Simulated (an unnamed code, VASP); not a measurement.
**Two plane-wave programs on AlNi3**

```
CELL_PARAMETERS angstrom
3.35031 0.00000 0.00000
0.00000 3.35031 0.00000
0.00000 0.00000 3.35031
ATOMIC_POSITIONS crystal
Al 0.00000 0.00000 0.00000
Ni 0.00000 0.50000 0.50000
Ni 0.50000 0.00000 0.50000
Ni 0.50000 0.50000 0.00000
```

Change from the starting cell: volume scaled by 0.86, PAW files.

Alike in both runs: task single point; functional PBE; k mesh 10 × 10 × 10; occupations fermi-dirac, width 0.03 eV; collinear spin.

```csv
,VASP,unnamed code
version,VASP 6.6.1,unnamed code
potentials or method,"VASP PAW PBE potentials, release 64 (Al, Ni)","PAW with the unnamed code's default frozen-core files, scalar-relativistic"
plane-wave cutoff (eV),520,420
valence electrons in the cell,33,57
```

|  | VASP | unnamed code | unnamed code less VASP |
| --- | --- | --- | --- |
| pressure (GPa) | 51.8 | 52.5 | +0.70 |
| net moment per atom (μB) | 0.06 | 0.16 | +0.107 |
| size of the moment on the site where the two differ most (μB) | 0.08 | 0.24 | +0.162 |

The net moments are unlike, so the other rows may belong to different states. Site moments also hang on the region over which each program counts them. Both programs put the cell under a high pressure, so it lies far from rest at this level. VASP's potentials hold 33 valence electrons a cell and the unnamed code's 57, so a difference there can come from the potentials and not from the codes.

How long it took:

|  | VASP | unnamed code |
| --- | --- | --- |
| wall time | not given | 13 s |
| run on | 1 core | 2 threads |
| processor | Intel Xeon 6975P-C (Granite Rapids) | Intel Xeon Platinum 8375C (Ice Lake) |
| launch command | `mpirun -np 1 vasp_std > vasp.out` | `dft run input.yaml --threads 2 --pin off --max-ram 6144MiB --backend cpu --events-out ev --progress --plain --runs-dir out` |

Each time is that of a single run on a shared host, so it is rough. A time includes anything else that the run computed. The unnamed code was a development build.
